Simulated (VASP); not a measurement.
# ZrTi (P-6m2) in VASP: single point with LDA

Aim: the single point of ZrTi with LDA.

Program: VASP 6.6.1. These are calculated values, not measurements. Logs are shortened: lines on timing, memory, paths and dates and some standing lists are left out, and cuts for length are marked.

## (1) The cell of the first run

The structure is hexagonal, space group P-6m2 (No. 187). Conventional cell: a = 3.023 Å, b = 3.023 Å, c = 4.808 Å, α = 90.00°, β = 90.00°, γ = 120.00°. Zr (site symmetry -6m2) has 6 Ti at 2.97 Å and 6 Zr at 3.02 Å within 3.9 Å. Ti (site symmetry -6m2) has 6 Zr at 2.97 Å and 6 Ti at 3.02 Å within 3.9 Å.

## (2) Single point, LDA

INCAR

```
  PREC = Accurate
  ENCUT = 520
  EDIFF = 1E-6
  ISMEAR = 0
  SIGMA = 0.15
  LREAL = False
  LASPH = True
  NELM = 80
  ALGO = Fast
  ISIF = 2
  LWAVE = False
  LCHARG = True
  LELF = True
  LVHAR = True
  NBANDS = 19
```

KPOINTS

```
Automatic mesh
0
Gamma
  18 18 10
```

POSCAR

```
ZrTi
1.0
    3.0226642034      0.0000000000      0.0000000000
   -1.5113321017      2.6177039873      0.0000000000
    0.0000000000      0.0000000000      4.8082506746
Zr Ti
1 1
Direct
    0.0000000000      0.0000000000      0.0000000000
    0.3333333333      0.6666666667      0.5000000000
```

Potentials or basis: VASP PAW LDA potentials, release 64 (Zr_sv, Ti_sv).

Command:

```
$ cat potpaw_LDA.64/Zr_sv/POTCAR potpaw_LDA.64/Ti_sv/POTCAR > POTCAR
$ mpirun -np 1 vasp_std > vasp.out
```

OUTCAR:

```text
PREC = Accurate
   ENCUT = 520
   EDIFF = 1E-6
   ISMEAR = 0
   LREAL = False
   LASPH = True
   NELM = 80
   ISIF = 2

 ion  position               nearest neighbor table
   1  0.000  0.000  0.000-   2 2.97   2 2.97   2 2.97   2 2.97   2 2.97   2 2.97
   2  0.333  0.667  0.500-   1 2.97   1 2.97   1 2.97   1 2.97   1 2.97   1 2.97

  LATTYP: Found a hexagonal cell.
 ALAT       =     3.0226642034
 C/A-ratio  =     1.5907326620

  Lattice vectors:

 A1 = (   3.0226642034,   0.0000000000,   0.0000000000)
 A2 = (  -1.5113321017,   2.6177039873,   0.0000000000)
 A3 = (   0.0000000000,   0.0000000000,   4.8082506746)

Analysis of symmetry for initial positions (statically):
=====================================================================
 Subroutine PRICEL returns:
 Original cell was already a primitive cell.

 Routine SETGRP: Setting up the symmetry group for a
 hexagonal supercell.

 Subroutine GETGRP returns: Found 12 space group operations
 (whereof 12 operations were pure point group operations)
 out of a pool of 24 trial point group operations.

The static configuration has the point symmetry D_3h.

Analysis of symmetry for dynamics (positions and initial velocities):
=====================================================================
 Subroutine PRICEL returns:
 Original cell was already a primitive cell.

 Routine SETGRP: Setting up the symmetry group for a
 hexagonal supercell.

 Subroutine GETGRP returns: Found 12 space group operations
 (whereof 12 operations were pure point group operations)
 out of a pool of 24 trial point group operations.

The dynamic configuration has the point symmetry D_3h.

 Subroutine INISYM returns: Found 12 space group operations
 (whereof 12 operations are pure point group operations),
 and found     1 'primitive' translations

----------------------------------------------------------------------------------------

                                     Primitive cell

  volume of cell :      38.0450

  direct lattice vectors                    reciprocal lattice vectors
     3.022664203  0.000000000  0.000000000     0.330833971  0.191007082  0.000000000
    -1.511332102  2.617703987  0.000000000     0.000000000  0.382014164  0.000000000
     0.000000000  0.000000000  4.808250675     0.000000000  0.000000000  0.207975846

  length of vectors
     3.022664203  3.022664203  4.808250675     0.382014164  0.382014164  0.207975846

  position of ions in fractional coordinates (direct lattice)
     0.000000000  0.000000000  0.000000000
     0.333333333  0.666666667  0.500000000

  ion indices of the primitive-cell ions
   primitive index   ion index
                 1           1
                 2           2

----------------------------------------------------------------------------------------

 KPOINTS: Automatic mesh

Automatic generation of k-mesh.
 Grid dimensions read from file:
 generate k-points for:   18   18   10

 Generating k-lattice:

  Cartesian coordinates                     Fractional coordinates (reciprocal lattice)
     0.018379665  0.010611505  0.000000000     0.055555556  0.000000000  0.000000000
     0.000000000  0.021223009  0.000000000     0.000000000  0.055555556  0.000000000
     0.000000000  0.000000000  0.020797585     0.000000000  0.000000000  0.100000000

  Length of vectors
     0.021223009  0.021223009  0.020797585

  Shift w.r.t. Gamma in fractional coordinates (k-lattice)
     0.000000000  0.000000000  0.000000000

 Subroutine IBZKPT returns following result:
 ===========================================

 Found    222 irreducible k-points:

 Following reciprocal coordinates:
            Coordinates               Weight
  0.000000  0.000000  0.000000      1.000000
  0.055556  0.000000  0.000000      6.000000
  0.111111  0.000000  0.000000      6.000000
  0.166667  0.000000  0.000000      6.000000
  0.222222 -0.000000  0.000000      6.000000
  0.277778  0.000000  0.000000      6.000000
[... 16 lines left out ...]
  0.333333  0.111111  0.000000     12.000000
  0.388889  0.111111  0.000000     12.000000
 [... further k-points ...]
   k-points           NKPTS =    222   k-points in BZ     NKDIM =    222   number of bands    NBANDS=     19
   number of dos      NEDOS =    301   number of ions     NIONS =      2
   total plane-waves  NPLWV =  20736
   dimension x,y,z NGX =    24 NGY =   24 NGZ =   36
   dimension x,y,z NGXF=    48 NGYF=   48 NGZF=   72
   ions per type =               1   1
   NGX,Y,Z   is equivalent  to a cutoff of  13.20, 13.20, 12.45 a.u.
   NGXF,Y,Z  is equivalent  to a cutoff of  26.40, 26.40, 24.89 a.u.
 SYSTEM =  unknown system
   PREC   = accura    normal or accurate (medium, high low for compatibility)
   ISTART =      0    job   : 0-new  1-cont  2-samecut
   ICHARG =      2    charge: 1-file 2-atom 10-const
   ISPIN  =      1    spin polarized calculation?
   LNONCOLLINEAR =      F non collinear calculations
   LSORBIT =      F    spin-orbit coupling
   LASPH  =      T    aspherical Exc in radial PAW
   ENCUT  =  520.0 eV  38.22 Ry    6.18 a.u.   5.62  5.62  8.94*2*pi/ulx,y,z
   NELM   =     80;   NELMIN=  2; NELMDL= -5     # of ELM steps
   EDIFF  = 0.1E-05   stopping-criterion for ELM
   LREAL  =      F    real-space projection
   EDIFFG = 0.1E-04   stopping-criterion for IOM
   NSW    =      0    number of steps for IOM
   IBRION =     -1    ionic relax: 0-MD 1-quasi-New 2-CG
   NFREE  =      0    steps in history (QN), initial steepest desc. (CG)
   ISIF   =      2    stress and relaxation
   ISYM   =      2    0-nonsym 1-usesym 2-fastsym
   POTIM  = 0.5000    time-step for ionic-motion
   TEBEG  =    0.0;   TEEND  =   0.0 temperature during run
   PSTRESS=    0.0 pullay stress
   NELECT =      24.0000    total number of electrons
   NUPDOWN=      -1.0000    fix difference up-down
   EMIN   =  10.00;   EMAX   =-10.00  energy-range for DOS
   EFERMI =   0.00;   METHOD = LEGACY
   ISMEAR =     0;   SIGMA  =   0.15  broadening in eV -4-tet -1-fermi 0-gaus
   EFERMI_NEDOS =   21; number of points for ismear=-14 and -15
   IALGO  =     68    algorithm
   IMIX   =      4    mixing-type and parameters
     AMIX     =   0.40;   BMIX     =  1.00
     AMIX_MAG =   1.60;   BMIX_MAG =  1.00
  volume/ion in A,a.u.               =      19.02       128.37
  Fermi-wavevector in a.u.,A,eV,Ry     =   1.404040  2.653250 26.821540  1.971328
  Thomas-Fermi vector in A             =   2.526641
   LORBIT       =      0    0 simple, 1 ext, 2 COOP (PROOUT), +10 PAW based schemes
   GGA     = CA    functional components
   LHFCALC =     F    Hartree Fock is set to
   AEXX    =    0.0000 exact exchange contribution
   IVDW    =     0    specifies the selected vdW correction
   LEPSILON=     F    determine dielectric tensor
   LRPA    =     F    only Hartree local field effects (RPA)
 non-spin polarized calculation
 RMM-DIIS sequential band-by-band and
 Gauss-broadening in eV      SIGMA  =   0.15
  energy-cutoff  :      520.00
  volume of cell :       38.04
 maximum number of plane-waves:      1061
 NGX is ok and might be reduce to    24

 number of electron      23.9999999 magnetization

 Free energy of the ion-electron system (eV)
  ---------------------------------------------------
  ext. energy  EPLUGINS =         0.00000000
  ---------------------------------------------------
  free energy    TOTEN  =       -17.69025806 eV

  energy without entropy =      -17.66686859  energy(sigma->0) =      -17.67856333

 E-fermi :   9.1811     XC(G=0): -11.8114

 val. band max:        9.1781786342   @ k =   0.0000   0.0000   0.5000
 cond. band min:       9.1871690729   @ k =   0.3333   0.3333   0.0000
 fundamental gap:      0.0089904387
 Fermi energy:         9.1810729265

 k-point     1 :       0.0000    0.0000    0.0000
  band No.  band energies     occupation
      1     -46.9567      2.00000
      2     -38.9483      2.00000
      3     -23.6921      2.00000
      4     -23.3594      2.00000
      5     -23.3594      2.00000
      6     -17.1852      2.00000
[... 11 lines left out ...]
     18      10.8520      0.00000
     19      13.7936      0.00000

 k-point     2 :       0.0556    0.0000    0.0000
  band No.  band energies     occupation
      1     -46.9551      2.00000
      2     -38.9427      2.00000
      3     -23.6897      2.00000
      4     -23.3706      2.00000
      5     -23.3620      2.00000
      6     -17.1804      2.00000
[... 11 lines left out ...]
     18      10.8508      0.00000
     19      13.8100      0.00000

 k-point     3 :       0.1111    0.0000    0.0000
  band No.  band energies     occupation
      1     -46.9504      2.00000
      2     -38.9263      2.00000
      3     -23.6827      2.00000
      4     -23.4029      2.00000
      5     -23.3696      2.00000
      6     -17.1666      2.00000
[... 11 lines left out ...]
     18      11.0752      0.00000
     19      13.8505      0.00000

 k-point     4 :       0.1667    0.0000    0.0000
  band No.  band energies     occupation
      1     -46.9432      2.00000
      2     -38.9012      2.00000
      3     -23.6721      2.00000
      4     -23.4520      2.00000
      5     -23.3812      2.00000
      6     -17.1453      2.00000
[... 11 lines left out ...]
     18      11.5206      0.00000
     19      13.9011      0.00000

 k-point     5 :       0.2222   -0.0000    0.0000
  band No.  band energies     occupation
      1     -46.9344      2.00000
      2     -38.8701      2.00000
      3     -23.6591      2.00000
      4     -23.5119      2.00000
      5     -23.3954      2.00000
      6     -17.1189      2.00000
[... 11 lines left out ...]
     18      12.1368      0.00000
     19      13.9480      0.00000
[... 334 lines left out ...]
      2     -38.8266      2.00000
      3     -23.6410      2.00000
      4     -23.5817      2.00000
      5     -23.4281      2.00000
      6     -17.2843      2.00000
[... 11 lines left out ...]
     18      13.4310      0.00000
     19      13.7905      0.00000

 k-point    22 :       0.2778    0.1111    0.0000
  band No.  band energies     occupation
      1     -46.9137      2.00000
      2     -38.7969      2.00000
      3     -23.6326      2.00000
      4     -23.6287      2.00000
      5     -23.4460      2.00000
      6     -17.4580      2.00000
[... 11 lines left out ...]
     18      13.7666      0.00000
     19      14.2780      0.00000

 k-point    23 :       0.3333    0.1111    0.0000
  band No.  band energies     occupation
      1     -46.9069      2.00000
      2     -38.7725      2.00000
      3     -23.6738      2.00000
      4     -23.6188      2.00000
      5     -23.4606      2.00000
      6     -17.5970      2.00000
[... 11 lines left out ...]
     18      13.7468      0.00000
     19      14.9836      0.00000

 k-point    24 :       0.3889    0.1111    0.0000
  band No.  band energies     occupation
      1     -46.9025      2.00000
      2     -38.7565      2.00000
      3     -23.7007      2.00000
      4     -23.6123      2.00000
      5     -23.4701      2.00000
      6     -17.6866      2.00000
[... 11 lines left out ...]
     18      13.7337      0.00000
     19      15.3513      0.00000

 [... further k-points ...]

------------------------ aborting loop because EDIFF is reached ----------------------------------------

  FORCE on cell =-STRESS in cart. coord.  units (eV):
  Direction    XX          YY          ZZ          XY          YZ          ZX
  --------------------------------------------------------------------------------------
  -------------------------------------------------------------------------------------
  Total        0.0584541      0.0584541      0.0331474     -0.0000000     -0.0000000      0.0000000
  in kB        2.4616580      2.4616580      1.3959249     -0.0000000     -0.0000000      0.0000000
  external PRESSURE =       2.1064136 kB  Pullay stress =       0.0000000 kB

 VOLUME and BASIS-vectors are now :
 -----------------------------------------------------------------------------
  energy-cutoff  :      520.00
  volume of cell :       38.04
      direct lattice vectors                 reciprocal lattice vectors
     3.022664203  0.000000000  0.000000000     0.330833971  0.191007082  0.000000000
    -1.511332102  2.617703987  0.000000000     0.000000000  0.382014164  0.000000000
     0.000000000  0.000000000  4.808250675     0.000000000  0.000000000  0.207975846

 POSITION                                       TOTAL-FORCE (eV/Angst)
 -----------------------------------------------------------------------------------
      0.00000      0.00000      0.00000         0.000000      0.000000      0.000000
     -0.00000      1.74514      2.40413        -0.000000      0.000000      0.000000
 -----------------------------------------------------------------------------------
    total drift:                                0.000000     -0.000000     -0.000000

  FREE ENERGIE OF THE ION-ELECTRON SYSTEM (eV)
  ---------------------------------------------------
  free  energy   TOTEN  =       -17.6902580644 eV

  energy  without entropy=      -17.6668685919  energy(sigma->0) =      -17.67856333
```

Wall time 8.8 min (1 thread of AMD EPYC 7R13 (Zen 3), shared host); peak memory 0.24 GiB.

What came out:

```
Free energy            : -17.6903 eV
Pressure               : 0.2 GPa
Band gap on the k mesh : zero (bands 12 and 13 overlap by 1.10 eV)
```
